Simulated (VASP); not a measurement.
# TiB2 (AlB2 type) (P6/mmm) in VASP: notebook

Runs on TiB2 (AlB2 type). Level: LDA. Tasks: single point, relaxation of shape and atoms at fixed volume.

All numbers are computed with VASP 6.6.1; they aren't measurements. Logs are shortened: lines on timing, memory, paths and dates and some standing lists are left out, and cuts for length are marked.

**1. The cell of the first run**

The structure is hexagonal, space group P6/mmm (No. 191). Conventional cell: a = 2.940 Å, b = 2.940 Å, c = 3.080 Å, α = 90.00°, β = 90.00°, γ = 120.00°. Ti (site symmetry 6/mmm) has 12 B at 2.29 Å and 8 Ti at 2.94 to 3.08 Å within 3.1 Å. B (site symmetry -6m2) has 3 B at 1.70 Å and 6 Ti at 2.29 Å within 2.3 Å.

**2. Single point, LDA (7.69 Å³/atom)**

INCAR reads:

```
  ALGO = Normal
  EDIFF = 1E-6
  ENCUT = 520
  GGA = CA
  ISIF = 2
  ISMEAR = -1
  LASPH = T
  LCHARG = F
  LREAL = F
  LWAVE = F
  NBANDS = 16
  NELM = 100
  PREC = Accurate
  SIGMA = 0.1
```

KPOINTS reads:

```
k-points
0
Gamma
  11 11 9
```

POSCAR reads:

```
TiB2
1.0
    2.9400914201      0.0000000000      0.0000000000
   -1.4700457100      2.5461938593      0.0000000000
    0.0000000000      0.0000000000      3.0800163248
Ti B
1 2
Direct
    0.0000000000      0.0000000000      0.0000000000
    0.3333333333      0.6666666667      0.5000000000
    0.6666666667      0.3333333333      0.5000000000
```

Potentials or basis: VASP PAW LDA potentials, release 64 (Ti_sv, B).

The run is started by

```
cat potpaw_LDA.64/Ti_sv/POTCAR potpaw_LDA.64/B/POTCAR > POTCAR
mpirun -np 1 vasp_std > vasp.out
```

OUTCAR:

```text
EDIFF = 1E-6
   ENCUT = 520
   GGA = CA
   ISIF = 2
   ISMEAR = -1
   LASPH = T
   LREAL = F
   NELM = 100
   PREC = Accurate

 ion  position               nearest neighbor table
   1  0.000  0.000  0.000-   2 2.29   3 2.29   2 2.29   3 2.29   3 2.29   3 2.29   2 2.29   2 2.29
                             3 2.29   3 2.29   2 2.29   2 2.29
   2  0.333  0.667  0.500-   3 1.70   3 1.70   3 1.70   1 2.29   1 2.29   1 2.29   1 2.29   1 2.29
                             1 2.29
   3  0.667  0.333  0.500-   2 1.70   2 1.70   2 1.70   1 2.29   1 2.29   1 2.29   1 2.29   1 2.29
                             1 2.29

  LATTYP: Found a hexagonal cell.
 ALAT       =     2.9400914201
 C/A-ratio  =     1.0475920251

  Lattice vectors:

 A1 = (   2.9400914201,   0.0000000000,   0.0000000000)
 A2 = (  -1.4700457100,   2.5461938593,   0.0000000000)
 A3 = (   0.0000000000,   0.0000000000,   3.0800163248)

Analysis of symmetry for initial positions (statically):
=====================================================================
 Subroutine PRICEL returns:
 Original cell was already a primitive cell.

 Routine SETGRP: Setting up the symmetry group for a
 hexagonal supercell.

 Subroutine GETGRP returns: Found 24 space group operations
 (whereof 24 operations were pure point group operations)
 out of a pool of 24 trial point group operations.

The static configuration has the point symmetry D_6h.

Analysis of symmetry for dynamics (positions and initial velocities):
=====================================================================
 Subroutine PRICEL returns:
 Original cell was already a primitive cell.

 Routine SETGRP: Setting up the symmetry group for a
 hexagonal supercell.

 Subroutine GETGRP returns: Found 24 space group operations
 (whereof 24 operations were pure point group operations)
 out of a pool of 24 trial point group operations.

The dynamic configuration has the point symmetry D_6h.

 Subroutine INISYM returns: Found 24 space group operations
 (whereof 24 operations are pure point group operations),
 and found     1 'primitive' translations

----------------------------------------------------------------------------------------

                                     Primitive cell

  volume of cell :      23.0571

  direct lattice vectors                    reciprocal lattice vectors
     2.940091420  0.000000000  0.000000000     0.340125478  0.196371536  0.000000000
[... 83 lines left out ...]
   LNONCOLLINEAR =      F non collinear calculations
   LSORBIT =      F    spin-orbit coupling
   LASPH  =      T    aspherical Exc in radial PAW
   ENCUT  =  520.0 eV  38.22 Ry    6.18 a.u.   5.47  5.47  5.73*2*pi/ulx,y,z
   NELM   =    100;   NELMIN=  2; NELMDL= -5     # of ELM steps
   EDIFF  = 0.1E-05   stopping-criterion for ELM
   LREAL  =      F    real-space projection
   EDIFFG = 0.1E-04   stopping-criterion for IOM
   NSW    =      0    number of steps for IOM
   IBRION =     -1    ionic relax: 0-MD 1-quasi-New 2-CG
   NFREE  =      0    steps in history (QN), initial steepest desc. (CG)
   ISIF   =      2    stress and relaxation
   ISYM   =      2    0-nonsym 1-usesym 2-fastsym
   POTIM  = 0.5000    time-step for ionic-motion
   TEBEG  =    0.0;   TEEND  =   0.0 temperature during run
   PSTRESS=    0.0 pullay stress
   NELECT =      18.0000    total number of electrons
   NUPDOWN=      -1.0000    fix difference up-down
   EMIN   =  10.00;   EMAX   =-10.00  energy-range for DOS
   EFERMI =   0.00;   METHOD = LEGACY
   ISMEAR =    -1;   SIGMA  =   0.10  broadening in eV -4-tet -1-fermi 0-gaus
   EFERMI_NEDOS =   21; number of points for ismear=-14 and -15
   IALGO  =     38    algorithm
   IMIX   =      4    mixing-type and parameters
     AMIX     =   0.40;   BMIX     =  1.00
     AMIX_MAG =   1.60;   BMIX_MAG =  1.00
  volume/ion in A,a.u.               =       7.69        51.87
  Fermi-wavevector in a.u.,A,eV,Ry     =   1.507407  2.848586 30.916195  2.272276
  Thomas-Fermi vector in A             =   2.617997
   LORBIT       =      0    0 simple, 1 ext, 2 COOP (PROOUT), +10 PAW based schemes
   GGA     = CA    functional components
   LHFCALC =     F    Hartree Fock is set to
   AEXX    =    0.0000 exact exchange contribution
   IVDW    =     0    specifies the selected vdW correction
   LEPSILON=     F    determine dielectric tensor
   LRPA    =     F    only Hartree local field effects (RPA)
 non-spin polarized calculation
  energy-cutoff  :      520.00
  volume of cell :       23.06
 maximum number of plane-waves:       641
 NGX is ok and might be reduce to    24
   NGX = 11   NGY = 11   NGZ = 11

 number of electron      18.0000001 magnetization

 Free energy of the ion-electron system (eV)
  ---------------------------------------------------
  ext. energy  EPLUGINS =         0.00000000
  ---------------------------------------------------
  free energy    TOTEN  =       -26.83534896 eV

  energy without entropy =      -26.82476563  energy(sigma->0) =      -26.83005729

 E-fermi :  11.1068     XC(G=0): -13.4762

 val. band max:       11.0949800785   @ k =   0.0909  -0.0000   0.3333
 cond. band min:      11.1207742128   @ k =   0.1818   0.1818   0.1111
 fundamental gap:      0.0257941342
 Fermi energy:        11.1067879313

 k-point     1 :       0.0000    0.0000    0.0000
  band No.  band energies     occupation
      1     -44.8157      2.00000
      2     -21.5649      2.00000
      3     -21.1917      2.00000
      4     -21.1917      2.00000
      5      -2.6805      2.00000
      6       8.2014      2.00000
[... 433 lines left out ...]
      3     -21.4584      2.00000
      4     -21.2618      2.00000
      5      -1.3785      2.00000
      6       5.9929      2.00000
[... 8 lines left out ...]
     15      20.0422      0.00000
     16      21.0855      0.00000

 [... further k-points ...]
[... 5 lines left out ...]
  --------------------------------------------------------------------------------------
  -------------------------------------------------------------------------------------
  Total        2.8808261      2.8808261      2.8720898      0.0000000      0.0000000      0.0000000
  in kB      200.1807500    200.1807501    199.5736830      0.0000000      0.0000000      0.0000000
  external PRESSURE =     199.9783944 kB  Pullay stress =       0.0000000 kB

 VOLUME and BASIS-vectors are now :
 -----------------------------------------------------------------------------
  energy-cutoff  :      520.00
  volume of cell :       23.06
      direct lattice vectors                 reciprocal lattice vectors
     2.940091420  0.000000000  0.000000000     0.340125478  0.196371536  0.000000000
    -1.470045710  2.546193859  0.000000000     0.000000000  0.392743073  0.000000000
     0.000000000  0.000000000  3.080016325     0.000000000  0.000000000  0.324673604

 POSITION                                       TOTAL-FORCE (eV/Angst)
 -----------------------------------------------------------------------------------
      0.00000      0.00000      0.00000         0.000000      0.000000      0.000000
     -0.00000      1.69746      1.54001         0.000000      0.000000      0.000000
      1.47005      0.84873      1.54001        -0.000000     -0.000000      0.000000
 -----------------------------------------------------------------------------------
    total drift:                               -0.000000      0.000000      0.000000

  FREE ENERGIE OF THE ION-ELECTRON SYSTEM (eV)
  ---------------------------------------------------
  free  energy   TOTEN  =       -26.8353489621 eV

  energy  without entropy=      -26.8247656253  energy(sigma->0) =      -26.83005729
```

OSZICAR:

```text
N       E                     dE             d eps       ncg     rms          rms(c)
DAV:   1     0.118159239847E+03    0.11816E+03   -0.90704E+03  2568   0.131E+03
DAV:   2    -0.253851469782E+02   -0.14354E+03   -0.13871E+03  2792   0.346E+02
DAV:   3    -0.320442873216E+02   -0.66591E+01   -0.65854E+01  3656   0.727E+01
DAV:   4    -0.322043655038E+02   -0.16008E+00   -0.16002E+00  3160   0.981E+00
DAV:   5    -0.322082322205E+02   -0.38667E-02   -0.38667E-02  3632   0.124E+00    0.190E+01
DAV:   6    -0.268311374177E+02    0.53771E+01   -0.19401E+01  3712   0.512E+01    0.425E+00
DAV:   7    -0.268309239014E+02    0.21352E-03   -0.99338E-01  2712   0.113E+01    0.395E+00
DAV:   8    -0.268339272297E+02   -0.30033E-02   -0.75471E-02  4032   0.231E+00    0.920E-01
DAV:   9    -0.268356079384E+02   -0.16807E-02   -0.18736E-02  3192   0.183E+00    0.230E-01
DAV:  10    -0.268354200960E+02    0.18784E-03   -0.27831E-03  3624   0.667E-01    0.958E-02
DAV:  11    -0.268353545517E+02    0.65544E-04   -0.28661E-04  3048   0.167E-01    0.813E-02
DAV:  12    -0.268353494209E+02    0.51308E-05   -0.37026E-05  3128   0.640E-02    0.136E-02
DAV:  13    -0.268353489621E+02    0.45879E-06   -0.54211E-06  3008   0.199E-02
   1 F= -.26835349E+02 E0= -.26830057E+02  d E =-.105833E-01
```

stdout:

```text
POSCAR found type information on POSCAR TiB
 POSCAR found :  2 types and       3 ions
 scaLAPACK will be used
 LDA part: xc-table for (Slater(with rela. corr.)+CA(PZ))
 , standard interpolation
 POSCAR, INCAR and KPOINTS ok, starting setup
 FFT: planning ... GRIDC
 FFT: planning ... GRID_SOFT
 FFT: planning ... GRID
 WAVECAR not read
 entering main loop
```

Wall time 30 s (1 thread of Intel Xeon 8259CL, shared host); peak memory 0.15 GiB.

What came out:

```
Free energy            : -26.8353 eV
Pressure               : 20.0 GPa
Band gap on the k mesh : zero (bands 9 and 10 overlap by 0.59 eV)
```

Levels at points of the mesh, in eV from the Fermi level:
```
           k point  band 7  band 8  band 9  band 10  band 11  band 12
(0.00, 0.00, 0.00)   -2.91   -2.30   -2.02     2.26     2.26     4.32
```

Caveat: the cell stands under pressure.

**3. Single point, LDA**

This run uses another cell than the first one, of 8.18 Å³/atom.

INCAR reads:

```
ALGO = Normal ; EDIFF = 1E-6
ENCUT = 520 ; ISIF = 2
ISMEAR = -1 ; LASPH = T
LCHARG = F ; LREAL = F
LWAVE = F ; NBANDS = 16
NELM = 80 ; PREC = Accurate
SIGMA = 0.1
```

KPOINTS is that of step 2.

POSCAR reads:

```
TiB2
1.0
    2.9940361947      0.0000000000      0.0000000000
   -1.4970180973      2.5929114045      0.0000000000
    0.0000000000      0.0000000000      3.1596046319
Ti B
1 2
Direct
    0.0000000000      0.0000000000      0.0000000000
    0.3333333333      0.6666666667      0.5000000000
    0.6666666667      0.3333333333      0.5000000000
```

Potentials or basis: VASP PAW LDA potentials, release 64 (Ti_sv, B).

The run is started by

```
cat potpaw_LDA.64/Ti_sv/POTCAR potpaw_LDA.64/B/POTCAR > POTCAR
mpirun -np 1 vasp_std > vasp.out
```

Wall time 31 s (1 thread of Intel Xeon 8259CL, shared host); peak memory 0.15 GiB.

It converged, with:

| Quantity | Value |
| --- | --- |
| Free energy | -26.9265 eV |
| Pressure | 0.6 GPa |
| Band gap on the k mesh | zero (bands 9 and 10 overlap by 0.51 eV) |

Levels at points of the mesh, in eV from the Fermi level:
| k point | band 7 | band 8 | band 9 | band 10 | band 11 | band 12 |
| --- | --- | --- | --- | --- | --- | --- |
| (0.00, 0.00, 0.00) | -2.71 | -2.16 | -2.12 | 2.05 | 2.05 | 3.95 |

(Continued in part 2 of 2.)
